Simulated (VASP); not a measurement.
Wanted: the native input for a VASP 6.6.1 run.

- Task: single point
- Functional: r2SCAN
- Potentials or basis: VASP PAW PBE potentials, release 64 (B, As)
- Cutoff: 460 eV
- k mesh: 6 × 6 × 1
- Occupations: fermi-dirac, width 0.05 eV
- Spin: no spin polarisation
- Dipole correction: no
- Further INCAR settings: ALGO = Normal; EDIFF = 1e-06; NBANDS = 11

The system is BAs, a slab with vacuum.

```
CELL_PARAMETERS angstrom
3.42925 0.00000 0.00000
-1.71463 2.96982 0.00000
0.00000 0.00000 15.00000
ATOMIC_POSITIONS crystal
B 0.33333 0.66667 0.50000
As 0.66667 0.33333 0.50000
```

These files were run (other wordings do the same):

POSCAR

```
BAs
1.0
    3.4292500000      0.0000000000      0.0000000000
   -1.7146250000      2.9698180000      0.0000000000
    0.0000000000      0.0000000000     15.0000000000
B As
1 1
Direct
    0.3333330000      0.6666670000      0.5000000000
    0.6666670000      0.3333330000      0.5000000000
```

INCAR.step1

```
SYSTEM = BAs
PREC     = Accurate       ! precision mode
ENCUT    = 460            ! plane-wave cutoff, eV
ISMEAR   = -1             ! smearing method
SIGMA    = 0.05           ! smearing width, eV
LREAL    = .False.        ! projectors in reciprocal space
LASPH    = .True.         ! aspherical terms in the spheres
NELM     = 120            ! most SCF steps
NBANDS   = 11             ! bands
GGA      = PE             ! functional
ALGO     = Normal         ! electronic algorithm
EDIFF    = 1E-5           ! SCF threshold, eV
LWAVE    = .True.         ! write WAVECAR
LCHARG   = .False.        ! write CHGCAR
GGA_COMPAT= .False.      
NELMDL   = -8
```

INCAR.step2

```
SYSTEM = BAs
PREC     = Accurate       ! precision mode
ENCUT    = 460            ! plane-wave cutoff, eV
EDIFF    = 1E-6           ! SCF threshold, eV
ISMEAR   = -1             ! smearing method
SIGMA    = 0.05           ! smearing width, eV
LREAL    = .False.        ! projectors in reciprocal space
LASPH    = .True.         ! aspherical terms in the spheres
NELM     = 120            ! most SCF steps
ALGO     = Normal         ! electronic algorithm
ISIF     = 2              ! what is computed and relaxed
LWAVE    = .False.        ! write WAVECAR
LCHARG   = .False.        ! write CHGCAR
METAGGA  = R2SCAN         ! meta-GGA
LMIXTAU  = .True.       
NBANDS   = 11             ! bands
ISTART   = 1            
GGA_COMPAT= .False.
```

KPOINTS

```
Automatic mesh
0
Gamma
  6 6 1
  0 0 0
```

Potentials or basis: VASP PAW PBE potentials, release 64 (B, As).

Launch:

```sh
$ cat potpaw_PBE.64/B/POTCAR potpaw_PBE.64/As/POTCAR > POTCAR
$ cp INCAR.step1 INCAR
$ mpirun -np 1 vasp_std > vasp.out
$ cp INCAR.step2 INCAR
$ mpirun -np 1 vasp_std > vasp.out
```

It gave:

```yaml
Band_gap_on_the_k_mesh: 1.01 eV
```

Caveat: there is no dipole correction, which matters where the two faces differ.

Wall time 58 s on 1 thread of Intel Xeon 8481C (shared host), peak memory 0.25 GiB.
